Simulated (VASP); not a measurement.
# ScAl4 (P6/mmm) in VASP: notebook, part 2 of 2

VASP 6.6.1. The steps go on from the part before.

### 3 Single point, PBE

This run uses another cell than the first one.

Input file INCAR:

```
ALGO = Fast
EDIFF = 1E-7
ENCUT = 520
GGA = PE
ISIF = 2
ISMEAR = 0
LASPH = T
LCHARG = T
LELF = T
LREAL = Auto
LVHAR = T
LWAVE = F
NBANDS = 48
NELM = 80
PREC = Accurate
SIGMA = 0.1
```

Input file KPOINTS:

```
k-points
0
Gamma
  3 3 2
```

Input file POSCAR:

```
ScAl4
1.0
    7.0497436700      0.0000000000      0.0000000000
   -3.5248718400      6.1052571100      0.0000000000
    0.0000000000      0.0000000000     11.9905311800
Sc Al
3 12
Direct
    0.5000000000      0.0000000000      0.0000000000
    0.0000000000      0.5000000000      0.0000000000
    0.5000000000      0.5000000000      0.0000000000
    0.8090912200      0.1909087800      0.0000000000
    0.8090912200      0.6181824400      0.0000000000
    0.3818175600      0.1909087800      0.0000000000
    0.1909087800      0.8090912200      0.0000000000
    0.1909087800      0.3818175600      0.0000000000
    0.6181824400      0.8090912200      0.0000000000
    0.8111765000      0.1888235000      0.5000000000
    0.8111765000      0.6223529900      0.5000000000
    0.3776470100      0.1888235000      0.5000000000
    0.1888235000      0.8111765000      0.5000000000
    0.1888235000      0.3776470100      0.5000000000
    0.6223529900      0.8111765000      0.5000000000
```

Potentials or basis: VASP PAW PBE potentials, release 64 (Sc_sv, Al).

Run with:

```sh
$ cat potpaw_PBE.64/Sc_sv/POTCAR potpaw_PBE.64/Al/POTCAR > POTCAR
$ mpirun -np 1 vasp_std > vasp.out
```

OUTCAR:

```text
EDIFF = 1E-7
   ENCUT = 520
   GGA = PE
   ISIF = 2
   ISMEAR = 0
   LASPH = T
   LREAL = Auto
   NELM = 80
   PREC = Accurate

 ion  position               nearest neighbor table
   1  0.500  0.000  0.000-   4 1.90   7 1.90   6 1.90   9 1.90
   2  0.000  0.500  0.000-   4 1.90   7 1.90   5 1.90   8 1.90
   3  0.500  0.500  0.000-   5 1.90   8 1.90   6 1.90   9 1.90
   4  0.809  0.191  0.000-   1 1.90   2 1.90   8 2.33   9 2.33   6 3.01   5 3.01
   5  0.809  0.618  0.000-   3 1.90   2 1.90   7 2.33   9 2.33   6 3.01   4 3.01
   6  0.382  0.191  0.000-   3 1.90   1 1.90   7 2.33   8 2.33   5 3.01   4 3.01
   7  0.191  0.809  0.000-   1 1.90   2 1.90   5 2.33   6 2.33   9 3.01   8 3.01
   8  0.191  0.382  0.000-   3 1.90   2 1.90   4 2.33   6 2.33   9 3.01   7 3.01
   9  0.618  0.809  0.000-   3 1.90   1 1.90   4 2.33   5 2.33   8 3.01   7 3.01
  10  0.811  0.189  0.500-  14 2.31  15 2.31  12 3.06  11 3.06
  11  0.811  0.622  0.500-  13 2.31  15 2.31  12 3.06  10 3.06
  12  0.378  0.189  0.500-  13 2.31  14 2.31  11 3.06  10 3.06
  13  0.189  0.811  0.500-  11 2.31  12 2.31  15 3.06  14 3.06
  14  0.189  0.378  0.500-  10 2.31  12 2.31  15 3.06  13 3.06
[... 501 lines left out ...]
  --------------------------------------------------------------------------------------
  -------------------------------------------------------------------------------------
  Total      128.8124366    128.8124367     -0.5939023     -0.0000001      0.0000000      0.0000000
  in kB      399.9011663    399.9011665     -1.8437833     -0.0000003      0.0000000      0.0000000
  external PRESSURE =     265.9861832 kB  Pullay stress =       0.0000000 kB

 VOLUME and BASIS-vectors are now :
 -----------------------------------------------------------------------------
  energy-cutoff  :      520.00
  volume of cell :      516.08
      direct lattice vectors                 reciprocal lattice vectors
     7.049743670  0.000000000  0.000000000     0.141849129  0.081896633  0.000000000
    -3.524871840  6.105257110  0.000000000     0.000000000  0.163793266  0.000000000
     0.000000000  0.000000000 11.990531180     0.000000000  0.000000000  0.083399141

 POSITION                                       TOTAL-FORCE (eV/Angst)
 -----------------------------------------------------------------------------------
      3.52487      0.00000      0.00000        -0.000000      0.000000     -0.000000
     -1.76244      3.05263      0.00000        -0.000000      0.000000     -0.000000
      1.76244      3.05263      0.00000        -0.000000      0.000000     -0.000000
      5.03096      1.16555      0.00000         5.441467     -3.141632      0.000000
      3.52487      3.77416      0.00000        -0.000000      6.283265      0.000000
      2.01879      1.16555      0.00000        -5.441467     -3.141632     -0.000000
     -1.50608      4.93971      0.00000        -5.441467      3.141632     -0.000000
     -0.00000      2.33109      0.00000         0.000000     -6.283265     -0.000000
      1.50608      4.93971      0.00000         5.441467      3.141632     -0.000000
      5.05301      1.15282      5.99527        -2.602375      1.502482      0.000000
      3.52487      3.79963      5.99527         0.000000     -3.004963     -0.000000
      1.99674      1.15282      5.99527         2.602375      1.502482      0.000000
     -1.52814      4.95244      5.99527         2.602375     -1.502482     -0.000000
     -0.00000      2.30563      5.99527        -0.000000      3.004963      0.000000
      1.52814      4.95244      5.99527        -2.602375     -1.502482      0.000000
 -----------------------------------------------------------------------------------
    total drift:                                0.000000     -0.000000      0.000000

  FREE ENERGIE OF THE ION-ELECTRON SYSTEM (eV)
  ---------------------------------------------------
  free  energy   TOTEN  =        -8.7912457435 eV

  energy  without entropy=       -8.7292379617  energy(sigma->0) =       -8.76024185
```

stdout:

```text
POSCAR found type information on POSCAR ScAl
 POSCAR found :  2 types and      15 ions
 scaLAPACK will be used
 LDA part: xc-table for (Slater+PW92), standard interpolation
 POSCAR, INCAR and KPOINTS ok, starting setup
 FFT: planning ... GRIDC
 FFT: planning ... GRID_SOFT
 FFT: planning ... GRID
 WAVECAR not read
 entering main loop
WARNING in EDDRMM: call to ZHEGV failed, returncode =   8  4     44
```

Wall time 16 min (1 thread of Intel Xeon 8259CL, shared host); peak memory 0.6 GiB.

Results:

```
Free energy            : -8.7912 eV
Pressure               : 26.6 GPa
Largest force          : 6.283 eV/Å
Band gap on the k mesh : zero (an odd number of electrons rules out a gap without spin polarisation)
```

Forces in eV/Å, atoms in the order of the input:
```
Sc   0.000  0.000  0.000
Sc   0.000  0.000  0.000
Sc   0.000  0.000  0.000
Al   5.441 -3.142  0.000
Al   0.000  6.283  0.000
Al  -5.441 -3.142  0.000
Al  -5.441  3.142  0.000
Al   0.000 -6.283  0.000
Al   5.441  3.142  0.000
Al  -2.602  1.502  0.000
Al   0.000 -3.005  0.000
Al   2.602  1.502  0.000
Al   2.602 -1.502  0.000
Al   0.000  3.005  0.000
Al  -2.602 -1.502  0.000
```

Caveat: the stress differs along the axes, from -0 to 40 GPa; forces of over 1 eV/Å act on the atoms, so gaps and moduli don't describe the material at rest.

### 4 Single point, PBE

This run uses another cell than the first one, of 20.73 Å³/atom.

Input file INCAR:

```
SYSTEM = ScAl4
ALGO = Fast
EDIFF = 1E-6
ENCUT = 520
GGA = PE
ISIF = 2
ISMEAR = 0
LASPH = .True.
LCHARG = .False.
LREAL = Auto
LWAVE = .False.
NBANDS = 48
NELM = 100
PREC = Accurate
SIGMA = 0.1
```

Input file KPOINTS:

```
k-points
0
Gamma
  3 3 6
  0 0 0
```

Input file POSCAR:

```
ScAl4
1.0
   10.7163466415      0.0000000000      0.0000000000
   -5.3581733208      9.2806284273      0.0000000000
    0.0000000000      0.0000000000      3.1267196645
Sc Al
3 12
Direct
    0.5000000000      0.0000000000      0.0000000000
    0.0000000000      0.5000000000      0.0000000000
    0.5000000000      0.5000000000      0.0000000000
    0.8605843716      0.1394156284      0.0000000000
    0.8605843716      0.7211687433      0.0000000000
    0.2788312567      0.1394156284      0.0000000000
    0.1394156284      0.8605843716      0.0000000000
    0.1394156284      0.2788312567      0.0000000000
    0.7211687433      0.8605843716      0.0000000000
    0.7477148315      0.2522851685      0.5000000000
    0.7477148315      0.4954296630      0.5000000000
    0.5045703370      0.2522851685      0.5000000000
    0.2522851685      0.7477148315      0.5000000000
    0.2522851685      0.5045703370      0.5000000000
    0.4954296630      0.7477148315      0.5000000000
```

Run with:

```sh
$ cat potpaw_PBE.64/Sc_sv/POTCAR potpaw_PBE.64/Al/POTCAR > POTCAR
$ mpirun -np 1 vasp_std > vasp.out
```

Wall time 10 min (1 thread of Intel Xeon 8259CL, shared host); peak memory 0.43 GiB.

It converged, with:

| Property | Result |
| --- | --- |
| Free energy | -63.9500 eV |
| Pressure | -0.1 GPa |
| Largest force | 0.015 eV/Å |
| Band gap on the k mesh | zero (an odd number of electrons rules out a gap without spin polarisation) |

Forces in eV/Å, atoms in the order of the input:
```
Sc   0.000  0.000  0.000
Sc   0.000  0.000  0.000
Sc   0.000  0.000  0.000
Al   0.006 -0.004  0.000
Al   0.000  0.007  0.000
Al  -0.006 -0.004  0.000
Al  -0.006  0.004  0.000
Al   0.000 -0.007  0.000
Al   0.006  0.004  0.000
Al   0.013 -0.007  0.000
Al   0.000  0.015  0.000
Al  -0.013 -0.007  0.000
Al  -0.013  0.007  0.000
Al   0.000 -0.015  0.000
Al   0.013  0.007  0.000
```

Levels at points of the mesh, in eV from the Fermi level:
| k point | band 31 | band 32 | band 33 | band 34 | band 35 | band 36 | band 37 | band 38 |
| --- | --- | --- | --- | --- | --- | --- | --- | --- |
| (0.00, 0.00, 0.00) | -0.85 | -0.25 | 0.10 | 0.10 | 0.86 | 0.86 | 1.67 | 2.03 |
| (0.00, 0.00, 0.50) | -1.02 | -0.76 | -0.76 | -0.75 | -0.41 | -0.41 | -0.31 | 0.09 |

### 5 Relaxation of cell and atoms, PBE

Input file INCAR:

```
SYSTEM = ScAl4
ALGO = Fast
EDIFF = 1E-6
EDIFFG = -0.04
ENCUT = 600
GGA = PE
IBRION = 2
ISIF = 3
ISMEAR = 0
LASPH = .True.
LCHARG = .False.
LREAL = Auto
LWAVE = .False.
NELM = 60
NSW = 90
PREC = Accurate
SIGMA = 0.1
```

KPOINTS is that of step 4.

Input file POSCAR:

```
ScAl4
1.0
   10.6592793874      0.0000000000      0.0000000000
   -5.3296396937      9.2312067356      0.0000000000
    0.0000000000      0.0000000000      3.1358453656
Sc Al
3 12
Direct
    0.5000000000      0.0000000000      0.0000000000
    0.0000000000      0.5000000000      0.0000000000
    0.5000000000      0.5000000000      0.0000000000
    0.8604240387      0.1395759613      0.0000000000
    0.8604240387      0.7208480774      0.0000000000
    0.2791519226      0.1395759613      0.0000000000
    0.1395759613      0.8604240387      0.0000000000
    0.1395759613      0.2791519226      0.0000000000
    0.7208480774      0.8604240387      0.0000000000
    0.7481574124      0.2518425876      0.5000000000
    0.7481574124      0.4963148248      0.5000000000
    0.5036851752      0.2518425876      0.5000000000
    0.2518425876      0.7481574124      0.5000000000
    0.2518425876      0.5036851752      0.5000000000
    0.4963148248      0.7481574124      0.5000000000
```

Run with:

```sh
$ cat potpaw_PBE.64/Sc_sv/POTCAR potpaw_PBE.64/Al/POTCAR > POTCAR
$ mpirun -np 1 vasp_std > vasp.out
```

It took 32 min on 1 thread of Intel Xeon 8259CL, shared host; peak memory 0.59 GiB.

The run converged. Its results:

* Free energy: -63.9485 eV
* Relaxed volume: 20.77 Å³/atom
* Relaxed cell: a = 10.704 Å, b = 10.704 Å, c = 3.140 Å, α = 90.00°, β = 90.00°, γ = 120.00°
* Space group after relaxing (to 0.1 Å): P6/mmm (No. 191)
* Energy gained by relaxing: 0.6 meV/atom
* Ionic steps: 3
* Pressure after relaxing: -0.1 GPa
* Largest force after relaxing: 0.028 eV/Å
* Band gap on the k mesh: zero (an odd number of electrons rules out a gap without spin polarisation)

Forces on the atoms (eV/Å):
```
Sc   0.000  0.000  0.000
Sc   0.000  0.000  0.000
Sc   0.000  0.000  0.000
Al   0.011 -0.006  0.000
Al   0.000  0.012  0.000
Al  -0.011 -0.006  0.000
Al  -0.011  0.006  0.000
Al   0.000 -0.012  0.000
Al   0.011  0.006  0.000
Al  -0.024  0.014  0.000
Al   0.000 -0.028  0.000
Al   0.024  0.014  0.000
Al   0.024 -0.014  0.000
Al   0.000  0.028  0.000
Al  -0.024 -0.014  0.000
```

Stress tensor (GPa, compression positive):
```
-0.01  0.00  0.00
 0.00 -0.01  0.00
 0.00  0.00 -0.29
```

Step by step:
```
step  energy change (eV)  largest force (eV/Å)  pressure (GPa)  volume (Å³)
   1              0.0000                0.1001            0.60       308.56
   2             -0.0081                0.0183           -0.21       312.01
   3             -0.0083                0.0282           -0.10       311.55
```

Final structure:
```xyz
15
Lattice="10.7044 0.0000 0.0000 -5.3522 9.2702 0.0000 0.0000 0.0000 3.1396" Properties=species:S:1:pos:R:3 pbc="T T T"
Sc    5.3522    0.0000    0.0000
Sc   -2.6761    4.6351    0.0000
Sc    2.6761    4.6351    0.0000
Al    8.4655    1.2926    0.0000
Al    5.3522    6.6850    0.0000
Al    2.2389    1.2926    0.0000
Al   -3.1133    7.9776    0.0000
Al    0.0000    2.5853    0.0000
Al    3.1133    7.9776    0.0000
Al    6.6570    2.3367    1.5698
Al    5.3522    4.5968    1.5698
Al    4.0474    2.3367    1.5698
Al   -1.3048    6.9335    1.5698
Al    0.0000    4.6735    1.5698
Al    1.3048    6.9335    1.5698
```

Levels at points of the mesh, in eV from the Fermi level:
```tsv
k point	band 32	band 33	band 34	band 35	band 36	band 37
(0.00, 0.00, 0.00)	-0.24	0.11	0.11	0.87	0.87	1.68
(0.00, 0.00, 0.50)	-0.78	-0.78	-0.76	-0.42	-0.42	-0.34
```

### 6 Overview

```tsv
task	cell	k mesh	cutoff (eV)	gap on the mesh (eV)	pressure (GPa)	largest force (eV/Å)
single point	a = 10.659, b = 10.659, c = 3.136 Å, angles 90.0, 90.0, 120.0°, 15 atoms, atomic positions A	3 × 3 × 2	520	none	0.0	0.01
single point	a = 7.050, b = 7.050, c = 11.991 Å, angles 90.0, 90.0, 120.0°, 15 atoms, atomic positions B	3 × 3 × 2	520	none	26.6	6.28
single point	a = 10.716, b = 10.716, c = 3.127 Å, angles 90.0, 90.0, 120.0°, 15 atoms, atomic positions C	3 × 3 × 6	520	none	-0.1	0.01
relaxation of cell and atoms	relaxed from a = 10.659, b = 10.659, c = 3.136 Å, angles 90.0, 90.0, 120.0°, 15 atoms, atomic positions A	3 × 3 × 6	600	none	-0.1	0.03
```

Alike in all rows: level PBE; potentials or basis VASP PAW PBE potentials, release 64 (Sc_sv, Al); no spin polarisation; smearing gaussian 0.1 eV.

Caveats: some runs use coarse meshes; the stress differs along the axes, from -0 to 40 GPa (at least some runs); forces of over 1 eV/Å act on the atoms, so gaps and moduli don't describe the material at rest (at least some runs).

Total energies depend on the potentials used, so only differences within one code and one set of settings carry meaning.
